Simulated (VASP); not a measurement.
Write the native input for VASP 6.6.1 that does the following.

```yaml
Task: single point
Functional: PBE
Potentials_or_basis: VASP PAW PBE potentials, release 64 (P, Ga_d, As)
Cutoff: 520 eV
k_mesh: 6 × 6 × 4
Occupations: gaussian, width 0.01 eV
Spin: no spin polarisation
Dipole_correction: no
Further_INCAR_settings: ALGO = Normal; EDIFF = 1e-07; NBANDS = 26
```

The structure of Ga2AsP lies in POSCAR:

```
Ga2AsP
1.0
    4.0563921955      0.0000000000      0.0000000000
    0.0000000000      4.0563921955      0.0000000000
    0.0000000000      0.0000000000      5.7272899492
P Ga As
1 2 1
Direct
    0.0000000000      0.0000000000      0.0000000000
    0.0000000000      0.5000000000      0.7590371077
    0.5000000000      0.0000000000      0.2409628923
    0.5000000000      0.5000000000      0.5000000000
```

One way to write it, as run:

INCAR

```
PREC = Accurate
ENCUT = 520
EDIFF = 1E-7
ISMEAR = 0
SIGMA = 0.01
LREAL = False
LASPH = True
NELM = 60
ALGO = Normal
ISIF = 2
LWAVE = False
LCHARG = False
GGA = PE
NBANDS = 26
```

KPOINTS

```
Automatic mesh
0
Gamma
  6 6 4
```

Potentials or basis: VASP PAW PBE potentials, release 64 (P, Ga_d, As).

Launch:

```bash
$ cat potpaw_PBE.64/P/POTCAR potpaw_PBE.64/Ga_d/POTCAR potpaw_PBE.64/As/POTCAR > POTCAR
$ mpirun -np 1 vasp_std > vasp.out
```

It gave:

```json
{
  "Pressure": "-3.4 GPa",
  "Largest force": "0.006 eV/Å",
  "Band gap on the k mesh": "0.38 eV"
}
```

Caveat: the cell stands under tension.

It took 75 s on 1 thread of Intel(R) Xeon(R) 6975P-C (Granite Rapids) (shared host), peak memory 0.23 GiB.
